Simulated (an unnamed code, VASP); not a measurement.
## KF in VASP and in the unnamed code

```
K F
1.0
     4.59121    0.00000    0.00000
    -2.29560    3.97610    0.00000
     0.00000    0.00000    5.42922
K F
2 2
Direct
  0.33333 0.66667 0.25000
  0.66667 0.33333 0.75000
  0.66667 0.33333 0.25000
  0.33333 0.66667 0.75000
```

Alike in both runs: task single point; functional PBE; k mesh 6 × 6 × 4; no spin polarisation.

|  | VASP | unnamed code |
| --- | --- | --- |
| version | VASP 6.6.1 | unnamed code |
| potentials or method | VASP PAW PBE potentials, release 64 (K_sv, F) | plane waves, PAW |
| plane-wave cutoff (eV) | 520 | 420 |
| occupations | gaussian, width 0.01 eV | fixed |
| valence electrons in the cell | 32 | 32 |

|  | VASP | unnamed code | unnamed code less VASP |
| --- | --- | --- | --- |
| gap on the k mesh at the Fermi level (eV) | 5.14 | 5.16 | +0.013 |
| pressure (GPa) | -0.7 | -0.6 | +0.03 |
| traceless stress, the component that is largest in VASP (GPa) | -0.08 | -0.09 | -0.012 |

Run times:

- unnamed code: 1.4 s of wall time on 2 threads of an Arm Neoverse V1, started by `dft run input.yaml --threads 2 --pin off --max-ram 2764MiB --backend cpu --events-out ev --progress --plain --runs-dir out`.

Each time is that of a single run on a shared host, so it is rough. A time includes anything else that the run computed. The unnamed code was a development build. These times show the scale of the cost.
